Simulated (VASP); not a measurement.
# Y (Fd-3m) in VASP: notebook

Runs on Y. Level: PBE. Tasks: single point.

All numbers are computed with VASP 6.6.1; they aren't measurements. Logs are shortened: lines on timing, memory, paths and dates and some standing lists are left out, and cuts for length are marked.

## (1) The cell of the first run

It takes space group Fd-3m (No. 227, cubic). The conventional cell has a = 6.474 Å, b = 6.474 Å, c = 6.474 Å, α = 90.00°, β = 90.00°, γ = 90.00°. Y (site symmetry -43m) has 4 Y at 2.80 Å within 3.7 Å.

This isn't the form of Y at room conditions, which is hcp.

## (2) Single point, PBE (33.92 Å³/atom)

File INCAR:

```
SYSTEM = Y
PREC = Accurate ; ENCUT = 520
EDIFF = 1E-7 ; ISMEAR = -1
SIGMA = 0.1 ; LREAL = .False.
LASPH = .True. ; NELM = 100
ALGO = Normal ; ISIF = 2
LWAVE = .False. ; LCHARG = .False.
GGA = PE ; NBANDS = 18
```

File KPOINTS:

```
Automatic mesh
0
Gamma
  11 11 11
  0 0 0
```

File POSCAR:

```
Y
1.0
    0.0000000000      3.2371752837      3.2371752837
    3.2371752837      0.0000000000      3.2371752837
    3.2371752837      3.2371752837      0.0000000000
Y
2
Direct
   -0.1250000000     -0.1250000000     -0.1250000000
    0.1250000000      0.1250000000      0.1250000000
```

Potentials or basis: VASP PAW PBE potentials, release 64 (Y_sv).

Started as:

```
$ cat potpaw_PBE.64/Y_sv/POTCAR > POTCAR
$ mpirun -np 1 vasp_std > vasp.out
```

OUTCAR:

```text
SYSTEM = Y
   PREC = Accurate
   ENCUT = 520
   EDIFF = 1E-7
   ISMEAR = -1
   LREAL = .False.
   LASPH = .True.
   NELM = 100
   ISIF = 2
   GGA = PE

 ion  position               nearest neighbor table
   1  0.875  0.875  0.875-   2 2.80   2 2.80   2 2.80   2 2.80
   2  0.125  0.125  0.125-   1 2.80   1 2.80   1 2.80   1 2.80

  LATTYP: Found a face centered cubic cell.
 ALAT       =     6.4743505674

  Lattice vectors:

 A1 = (   0.0000000000,   3.2371752837,   3.2371752837)
 A2 = (   3.2371752837,   0.0000000000,   3.2371752837)
 A3 = (   3.2371752837,   3.2371752837,   0.0000000000)

Analysis of symmetry for initial positions (statically):
=====================================================================
 Subroutine PRICEL returns:
 Original cell was already a primitive cell.

 Routine SETGRP: Setting up the symmetry group for a
 face centered cubic supercell.

 Subroutine GETGRP returns: Found 48 space group operations
 (whereof 12 operations were pure point group operations)
 out of a pool of 48 trial point group operations.

The static configuration has the point symmetry D_3d.
 The point group associated with its full space group is O_h .

Analysis of symmetry for dynamics (positions and initial velocities):
=====================================================================
 Subroutine PRICEL returns:
 Original cell was already a primitive cell.

 Routine SETGRP: Setting up the symmetry group for a
 face centered cubic supercell.

 Subroutine GETGRP returns: Found 48 space group operations
 (whereof 12 operations were pure point group operations)
 out of a pool of 48 trial point group operations.

The dynamic configuration has the point symmetry D_3d.
 The point group associated with its full space group is O_h .

 Subroutine INISYM returns: Found 48 space group operations
 (whereof 12 operations are pure point group operations),
 and found     1 'primitive' translations

----------------------------------------------------------------------------------------

                                     Primitive cell

  volume of cell :      67.8467

  direct lattice vectors                    reciprocal lattice vectors
     0.000000000  3.237175284  3.237175284    -0.154455646  0.154455646  0.154455646
     3.237175284  0.000000000  3.237175284     0.154455646 -0.154455646  0.154455646
     3.237175284  3.237175284  0.000000000     0.154455646  0.154455646 -0.154455646

  length of vectors
     4.578057190  4.578057190  4.578057190     0.267525027  0.267525027  0.267525027

  position of ions in fractional coordinates (direct lattice)
     0.875000000  0.875000000  0.875000000
     0.125000000  0.125000000  0.125000000

  ion indices of the primitive-cell ions
   primitive index   ion index
                 1           1
                 2           2

----------------------------------------------------------------------------------------

 KPOINTS: Automatic mesh

Automatic generation of k-mesh.
 Grid dimensions read from file:
 generate k-points for:   11   11   11

 Generating k-lattice:

  Cartesian coordinates                     Fractional coordinates (reciprocal lattice)
    -0.014041422  0.014041422  0.014041422     0.090909091  0.000000000  0.000000000
     0.014041422 -0.014041422  0.014041422     0.000000000  0.090909091  0.000000000
     0.014041422  0.014041422 -0.014041422     0.000000000  0.000000000  0.090909091

  Length of vectors
     0.024320457  0.024320457  0.024320457

  Shift w.r.t. Gamma in fractional coordinates (k-lattice)
     0.000000000  0.000000000  0.000000000

 Subroutine IBZKPT returns following result:
 ===========================================

 Found     56 irreducible k-points:

 Following reciprocal coordinates:
            Coordinates               Weight
  0.000000  0.000000  0.000000      1.000000
  0.090909  0.000000  0.000000      8.000000
  0.181818  0.000000  0.000000      8.000000
  0.272727  0.000000  0.000000      8.000000
  0.363636  0.000000  0.000000      8.000000
  0.454545  0.000000  0.000000      8.000000
[... 16 lines left out ...]
 -0.272727  0.181818  0.000000     24.000000
 -0.181818  0.181818  0.000000     12.000000
 [... further k-points ...]
   k-points           NKPTS =     56   k-points in BZ     NKDIM =     56   number of bands    NBANDS=     18
   number of dos      NEDOS =    301   number of ions     NIONS =      2
   total plane-waves  NPLWV =  46656
   dimension x,y,z NGX =    36 NGY =   36 NGZ =   36
   dimension x,y,z NGXF=    72 NGYF=   72 NGZF=   72
   ions per type =               2
   NGX,Y,Z   is equivalent  to a cutoff of  13.07, 13.07, 13.07 a.u.
   NGXF,Y,Z  is equivalent  to a cutoff of  26.15, 26.15, 26.15 a.u.
 SYSTEM =  Y
   PREC   = accura    normal or accurate (medium, high low for compatibility)
   ISTART =      0    job   : 0-new  1-cont  2-samecut
   ICHARG =      2    charge: 1-file 2-atom 10-const
   ISPIN  =      1    spin polarized calculation?
   LNONCOLLINEAR =      F non collinear calculations
   LSORBIT =      F    spin-orbit coupling
   LASPH  =      T    aspherical Exc in radial PAW
   ENCUT  =  520.0 eV  38.22 Ry    6.18 a.u.   8.51  8.51  8.51*2*pi/ulx,y,z
   NELM   =    100;   NELMIN=  2; NELMDL= -5     # of ELM steps
   EDIFF  = 0.1E-06   stopping-criterion for ELM
   LREAL  =      F    real-space projection
   EDIFFG = 0.1E-05   stopping-criterion for IOM
   NSW    =      0    number of steps for IOM
   IBRION =     -1    ionic relax: 0-MD 1-quasi-New 2-CG
   NFREE  =      0    steps in history (QN), initial steepest desc. (CG)
   ISIF   =      2    stress and relaxation
   ISYM   =      2    0-nonsym 1-usesym 2-fastsym
   POTIM  = 0.5000    time-step for ionic-motion
   TEBEG  =    0.0;   TEEND  =   0.0 temperature during run
   PSTRESS=    0.0 pullay stress
   NELECT =      22.0000    total number of electrons
   NUPDOWN=      -1.0000    fix difference up-down
   EMIN   =  10.00;   EMAX   =-10.00  energy-range for DOS
   EFERMI =   0.00;   METHOD = LEGACY
   ISMEAR =    -1;   SIGMA  =   0.10  broadening in eV -4-tet -1-fermi 0-gaus
   EFERMI_NEDOS =   21; number of points for ismear=-14 and -15
   IALGO  =     38    algorithm
   IMIX   =      4    mixing-type and parameters
     AMIX     =   0.40;   BMIX     =  1.00
     AMIX_MAG =   1.60;   BMIX_MAG =  1.00
  volume/ion in A,a.u.               =      33.92       228.93
  Fermi-wavevector in a.u.,A,eV,Ry     =   1.124707  2.125389 17.210914  1.264966
  Thomas-Fermi vector in A             =   2.261381
   LORBIT       =      0    0 simple, 1 ext, 2 COOP (PROOUT), +10 PAW based schemes
   GGA     = PE    functional components
   LHFCALC =     F    Hartree Fock is set to
   AEXX    =    0.0000 exact exchange contribution
   IVDW    =     0    specifies the selected vdW correction
   LEPSILON=     F    determine dielectric tensor
   LRPA    =     F    only Hartree local field effects (RPA)
 non-spin polarized calculation
  energy-cutoff  :      520.00
  volume of cell :       67.85
 maximum number of plane-waves:      1851
 NGX is ok and might be reduce to    36

 number of electron      22.0000000 magnetization

 Free energy of the ion-electron system (eV)
  ---------------------------------------------------
  ext. energy  EPLUGINS =         0.00000000
  ---------------------------------------------------
  free energy    TOTEN  =        -8.74493428 eV

  energy without entropy =       -8.62365687  energy(sigma->0) =       -8.68429557

 E-fermi :   2.4392     XC(G=0):  -9.0973

 val. band max:        2.4316858029   @ k =  -0.3636   0.3636   0.1818
 cond. band min:       2.4779856568   @ k =  -0.4545   0.2727   0.0000
 fundamental gap:      0.0462998539
 Fermi energy:         2.4391734451

 k-point     1 :       0.0000    0.0000    0.0000
  band No.  band energies     occupation
      1     -40.7057      2.00000
      2     -40.0528      2.00000
      3     -21.0406      2.00000
      4     -21.0406      2.00000
      5     -21.0406      2.00000
      6     -19.9470      2.00000
[... 10 lines left out ...]
     17       5.0407      0.00000
     18       8.8089      0.00000

 k-point     2 :       0.0909    0.0000    0.0000
  band No.  band energies     occupation
      1     -40.6962      2.00000
      2     -40.0631      2.00000
      3     -21.0527      2.00000
      4     -21.0527      2.00000
      5     -21.0416      2.00000
      6     -19.9466      2.00000
[... 10 lines left out ...]
     17       5.0104      0.00000
     18       8.7696      0.00000

 k-point     3 :       0.1818    0.0000    0.0000
  band No.  band energies     occupation
      1     -40.6690      2.00000
      2     -40.0923      2.00000
      3     -21.0838      2.00000
      4     -21.0838      2.00000
      5     -21.0450      2.00000
      6     -19.9445      2.00000
[... 10 lines left out ...]
     17       5.0052      0.00000
     18       8.6473      0.00000

 k-point     4 :       0.2727    0.0000    0.0000
  band No.  band energies     occupation
      1     -40.6286      2.00000
      2     -40.1353      2.00000
      3     -21.1220      2.00000
      4     -21.1220      2.00000
      5     -21.0509      2.00000
      6     -19.9397      2.00000
[... 10 lines left out ...]
     17       5.2399      0.00000
     18       8.4261      0.00000

 k-point     5 :       0.3636    0.0000    0.0000
  band No.  band energies     occupation
      1     -40.5840      2.00000
      2     -40.1822      2.00000
      3     -21.1548      2.00000
      4     -21.1548      2.00000
      5     -21.0580      2.00000
      6     -19.9332      2.00000
[... 10 lines left out ...]
     17       5.7131      0.00000
     18       8.0979      0.00000

 k-point     6 :       0.4545    0.0000    0.0000
  band No.  band energies     occupation
      1     -40.5517      2.00000
      2     -40.2160      2.00000
      3     -21.1735      2.00000
      4     -21.1735      2.00000
      5     -21.0628      2.00000
      6     -19.9285      2.00000
[... 10 lines left out ...]
     17       6.1562      0.00000
     18       7.6760      0.00000

 k-point     7 :       0.0909    0.0909    0.0000
  band No.  band energies     occupation
      1     -40.6930      2.00000
      2     -40.0666      2.00000
      3     -21.0675      2.00000
      4     -21.0675      2.00000
      5     -21.0189      2.00000
      6     -19.9715      2.00000
[... 10 lines left out ...]
     17       5.0228      0.00000
     18       8.5776      0.00000

 k-point     8 :       0.1818    0.0909    0.0000
  band No.  band energies     occupation
      1     -40.6714      2.00000
      2     -40.0897      2.00000
      3     -21.1001      2.00000
      4     -21.0993      2.00000
      5     -21.0025      2.00000
      6     -19.9897      2.00000
[... 10 lines left out ...]
     17       5.0376      0.00000
     18       8.3226      0.00000
[... 229 lines left out ...]
     17       5.6481      0.00000
     18       7.2284      0.00000

 k-point    20 :       0.4545    0.1818    0.0000
  band No.  band energies     occupation
      1     -40.5374      2.00000
      2     -40.2308      2.00000
      3     -21.2673      2.00000
      4     -21.2185      2.00000
      5     -20.8694      2.00000
      6     -20.1224      2.00000
[... 10 lines left out ...]
     17       5.9666      0.00000
     18       7.2143      0.00000

 k-point    21 :      -0.4545    0.1818    0.0000
  band No.  band energies     occupation
      1     -40.5137      2.00000
      2     -40.2553      2.00000
      3     -21.2926      2.00000
      4     -21.2147      2.00000
      5     -20.8677      2.00000
      6     -20.1197      2.00000
[... 10 lines left out ...]
     17       5.7336      0.00000
     18       7.3843      0.00000

 k-point    22 :      -0.3636    0.1818    0.0000
  band No.  band energies     occupation
      1     -40.5283      2.00000
      2     -40.2402      2.00000
      3     -21.2922      2.00000
      4     -21.1926      2.00000
      5     -20.8867      2.00000
      6     -20.0989      2.00000
[... 10 lines left out ...]
     17       5.9979      0.00000
     18       6.6842      0.00000

 k-point    23 :      -0.2727    0.1818    0.0000
  band No.  band energies     occupation
      1     -40.5689      2.00000
      2     -40.1980      2.00000
      3     -21.2640      2.00000
      4     -21.1577      2.00000
      5     -20.9230      2.00000
      6     -20.0633      2.00000
[... 10 lines left out ...]
     17       5.5918      0.00000
     18       6.9528      0.00000

 k-point    24 :      -0.1818    0.1818    0.0000
  band No.  band energies     occupation
      1     -40.6132      2.00000
      2     -40.1515      2.00000
      3     -21.2115      2.00000
      4     -21.1198      2.00000
      5     -20.9688      2.00000
      6     -20.0194      2.00000
[... 10 lines left out ...]
     17       5.1562      0.00000
     18       7.5587      0.00000

 [... further k-points ...]

------------------------ aborting loop because EDIFF is reached ----------------------------------------

  FORCE on cell =-STRESS in cart. coord.  units (eV):
  Direction    XX          YY          ZZ          XY          YZ          ZX
  --------------------------------------------------------------------------------------
  -------------------------------------------------------------------------------------
  Total        1.6184985      1.6184985      1.6184985      0.0000000      0.0000000      0.0000000
  in kB       38.2203131     38.2203131     38.2203131      0.0000000      0.0000000      0.0000000
  external PRESSURE =      38.2203131 kB  Pullay stress =       0.0000000 kB

 VOLUME and BASIS-vectors are now :
 -----------------------------------------------------------------------------
  energy-cutoff  :      520.00
  volume of cell :       67.85
      direct lattice vectors                 reciprocal lattice vectors
     0.000000000  3.237175284  3.237175284    -0.154455646  0.154455646  0.154455646
     3.237175284  0.000000000  3.237175284     0.154455646 -0.154455646  0.154455646
     3.237175284  3.237175284  0.000000000     0.154455646  0.154455646 -0.154455646

 POSITION                                       TOTAL-FORCE (eV/Angst)
 -----------------------------------------------------------------------------------
      5.66506      5.66506      5.66506        -0.000000     -0.000000     -0.000000
      0.80929      0.80929      0.80929         0.000000      0.000000      0.000000
 -----------------------------------------------------------------------------------
    total drift:                                0.000000      0.000000      0.000000

  FREE ENERGIE OF THE ION-ELECTRON SYSTEM (eV)
  ---------------------------------------------------
  free  energy   TOTEN  =        -8.7449342758 eV

  energy  without entropy=       -8.6236568714  energy(sigma->0) =       -8.68429557
```

It took 80 s on 1 thread of Intel Xeon 8481C, shared host; peak memory 0.25 GiB.

What came out:

```
Free energy            : -8.7449 eV
Pressure               : 3.8 GPa
Band gap on the k mesh : zero (bands 11 and 12 overlap by 0.90 eV)
```

Caveat: the cell stands under pressure.

## (3) Single point, PBE (33.92 Å³/atom)

File INCAR:

```
PREC = Accurate
ENCUT = 520
EDIFF = 1E-7
ISMEAR = -1
SIGMA = 0.1
LREAL = False
LASPH = True
NELM = 80
ALGO = Normal
ISIF = 2
LWAVE = False
LCHARG = False
GGA = PE
NBANDS = 18
```

File KPOINTS:

```
Automatic mesh
0
Gamma
  11 11 11
```

POSCAR is that of step 2.

Potentials or basis: VASP PAW PBE potentials, release 64 (Y_sv).

Started as:

```
$ cat potpaw_PBE.64/Y_sv/POTCAR > POTCAR
$ mpirun -np 1 vasp_std > vasp.out
```

Run time: 52 s. Hardware: 1 thread of Intel Xeon 8481C, shared host; peak memory 0.25 GiB.

It converged, with:

- Free energy: -8.7449 eV
- Pressure: 3.8 GPa
- Band gap on the k mesh: zero (bands 11 and 12 overlap by 0.90 eV)

Levels at points of the mesh, in eV from the Fermi level:
```csv
k point,band 7,band 8,band 9,band 10,band 11,band 12,band 13,band 14,band 15,band 16
"(0.00, 0.00, 0.00)",-22.39,-22.39,-3.83,-0.31,-0.31,0.69,0.69,0.69,2.60,2.60
```

Caveat: the cell stands under pressure.

## (4) Single point, PBE (37.49 Å³/atom)

This run uses another cell than the first one, of 37.49 Å³/atom.

File INCAR:

```
PREC = Accurate ; ENCUT = 520
EDIFF = 1E-6 ; ISMEAR = -1
SIGMA = 0.1 ; LREAL = F
LASPH = T ; NELM = 100
ALGO = Normal ; ISIF = 2
LWAVE = F ; LCHARG = F
GGA = PE ; NBANDS = 18
```

File KPOINTS:

```
regular mesh
0
Gamma
  11 11 11
```

File POSCAR:

```
Y
1.0
    0.0000000000      3.3469928178      3.3469928178
    3.3469928178      0.0000000000      3.3469928178
    3.3469928178      3.3469928178      0.0000000000
Y
2
Direct
   -0.1250000000     -0.1250000000     -0.1250000000
    0.1250000000      0.1250000000      0.1250000000
```

Started as:

```
$ cat potpaw_PBE.64/Y_sv/POTCAR > POTCAR
$ mpirun -np 1 vasp_std > vasp.out
```

Run time: 61 s. Hardware: 1 thread of Intel Xeon 8481C, shared host; peak memory 0.25 GiB.

Results (log left out):

| Item | Value |
| --- | --- |
| Free energy | -8.8841 eV |
| Pressure | 2.4 GPa |
| Band gap on the k mesh | zero (bands 11 and 12 overlap by 0.83 eV) |

Levels at points of the mesh, in eV from the Fermi level:
```
           k point  band 7  band 8  band 9  band 10  band 11  band 12  band 13  band 14  band 15  band 16
(0.00, 0.00, 0.00)  -22.57  -22.57   -3.75    -0.17    -0.17     0.61     0.61     0.61     2.35     2.35
```

## (5) Single point, PBE (26.78 Å³/atom)

This run uses another cell than the first one, of 26.78 Å³/atom.

File INCAR:

```
PREC = Accurate
ENCUT = 520
EDIFF = 1E-7
ISMEAR = -1
SIGMA = 0.1
LREAL = F
LASPH = T
NELM = 60
ALGO = Normal
ISIF = 2
LWAVE = F
LCHARG = T
GGA = PE
LELF = T
LVHAR = T
NBANDS = 18
```

KPOINTS is that of step 4.

File POSCAR:

```
Y
1.0
    0.0000000000      2.9918887118      2.9918887118
    2.9918887118      0.0000000000      2.9918887118
    2.9918887118      2.9918887118      0.0000000000
Y
2
Direct
   -0.1250000000     -0.1250000000     -0.1250000000
    0.1250000000      0.1250000000      0.1250000000
```

Started as:

```
$ cat potpaw_PBE.64/Y_sv/POTCAR > POTCAR
$ mpirun -np 1 vasp_std > vasp.out
```

It took 36 s on 1 thread of Intel Xeon 8481C, shared host; peak memory 0.21 GiB.

It converged, with:

* Free energy: -8.1875 eV
* Pressure: 10.2 GPa
* Band gap on the k mesh: zero (bands 11 and 12 overlap by 1.27 eV)

Levels at points of the mesh, in eV from the Fermi level:
| k point | band 7 | band 8 | band 9 | band 10 | band 11 | band 12 | band 13 | band 14 | band 15 | band 16 |
| --- | --- | --- | --- | --- | --- | --- | --- | --- | --- | --- |
| (0.00, 0.00, 0.00) | -22.06 | -22.06 | -4.13 | -0.87 | -0.87 | 0.79 | 0.79 | 0.79 | 3.26 | 3.26 |

Caveat: the cell stands under pressure.

## (6) Summary

| cell | gap on the mesh (eV) | pressure (GPa) |
| --- | --- | --- |
| a = 4.578 Å, angles 60.0°, 2 atoms | none | 3.8 |
| a = 4.733 Å, angles 60.0°, 2 atoms | none | 2.4 |
| a = 4.231 Å, angles 60.0°, 2 atoms | none | 10.2 |

Alike in all rows: task single point; level PBE; potentials or basis VASP PAW PBE potentials, release 64 (Y_sv); no spin polarisation; k mesh 11 × 11 × 11; cutoff (eV) 520; smearing fermi-dirac 0.1 eV.

Caveats: the cell stands under pressure (at least some runs).

Absolute energies hang on the potentials; compare differences alone.

The gap in the log of VASP goes by the Fermi energy; the results here count the filled bands.